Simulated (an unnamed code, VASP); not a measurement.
**One calculation of Te2Mo, two programs**

```
CELL_PARAMETERS angstrom
3.56136 0.00000 0.00000
-1.78068 3.08423 0.00000
0.00000 0.00000 31.53418
ATOMIC_POSITIONS crystal
Mo 0.33333 0.66667 0.28540
Te 0.66667 0.33333 0.34214
Te 0.66667 0.33333 0.22867
```

Alike in both runs: task single point; functional HSE06; k mesh 6 × 6 × 1; no spin polarisation.

```csv
,VASP,unnamed code
version,VASP 6.6.1,unnamed code
potentials or method,"VASP PAW PBE potentials, release 64 (Mo_sv, Te)","plane waves, PAW"
plane-wave cutoff (eV),520,420
occupations,"gaussian, width 0.01 eV",fixed
valence electrons in the cell,26,46
```

The unnamed code gave:

- gap on the k mesh at the Fermi level (eV): 1.45
- rms of the force components (eV/Å): 0.134

Question: Which values does VASP return?

Answer: gap on the k mesh at the Fermi level (eV): 1.45; rms of the force components (eV/Å): 0.143.

Atom by atom the forces differ by 0.010 eV/Å (rms over components). VASP's potentials hold 26 valence electrons a cell and the unnamed code's 46, so a difference there can come from the potentials and not from the codes. The unnamed code's warnings: stress exchange threshold loose, stress scf threshold loose.

Neither program's run includes spin-orbit coupling.

Time and hardware:

|  | VASP | unnamed code |
| --- | --- | --- |
| wall time | not given | 113 s |
| run on | 1 core | 2 threads |
| processor | virtual AMD Turin | AMD EPYC 7R13 (Zen 3) |
| GPUs | none | 1 NVIDIA H100 GPU |
| launch command | `mpirun -np 1 vasp_std > vasp.out` | not recorded |

Each run was timed once on a shared host, so it is rough. A time includes anything else that the run computed. The unnamed code was a development build.
